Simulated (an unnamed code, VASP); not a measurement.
InGaSe in VASP and in the unnamed code

```
In Ga Se
1.0
     4.76522    0.00000    0.00000
    -2.38261    4.12680    0.00000
     0.00000    0.00000    3.90741
In Ga Se
1 1 1
Direct
  0.33333 0.66667 0.50000
  0.66667 0.33333 0.50000
  0.00000 0.00000 0.00000
```

Change from the starting cell: species swapped into the BaAlSi type (P-6m2, No. 187).

Alike in both runs: task relaxation of cell and atoms; functional PBE; k mesh 12 × 12 × 12; occupations gaussian, width 0.1 eV; no spin polarisation.

```csv
,VASP,unnamed code
version,VASP 6.6.1,unnamed code
potentials or method,"VASP PAW PBE potentials, release 64 (In_d, Ga_d, Se)","scalar-relativistic, plane waves, PAW"
plane-wave cutoff (eV),500,420
valence electrons in the cell,32,42
```

|  | VASP | unnamed code | unnamed code less VASP |
| --- | --- | --- | --- |
| gap on the k mesh at the Fermi level, each at its own relaxed structure (eV) | none | none | - |
| relaxed volume (Å³/atom) | 25.60 | 25.59 | -0.018 |
| relaxed length of the cell vector where the two differ most in proportion (Å) | 3.905 | 3.903 | -0.0021 |

A gap of «none» marks a metal or a gap that the smearing closes. VASP's potentials hold 32 valence electrons a cell and the unnamed code's 42, so a difference there can come from the potentials and not from the codes.

Cost of the runs:

|  | VASP | unnamed code |
| --- | --- | --- |
| wall time | not given | 51 s |
| run on | 1 core | 1 thread |
| processor | virtual AMD Turin | Intel Xeon 6975P-C (Granite Rapids) |
| launch command | `mpirun -np 1 vasp_std > vasp.out` | `dft run input.yaml --threads 1 --pin off --max-ram 2560MiB --backend cpu --events-out ev --progress --plain --runs-dir out` |

Each time is that of a single run on a shared host, so it is rough. The unnamed code's time covers its whole relaxation, of 3 steps. The unnamed code was a development build.
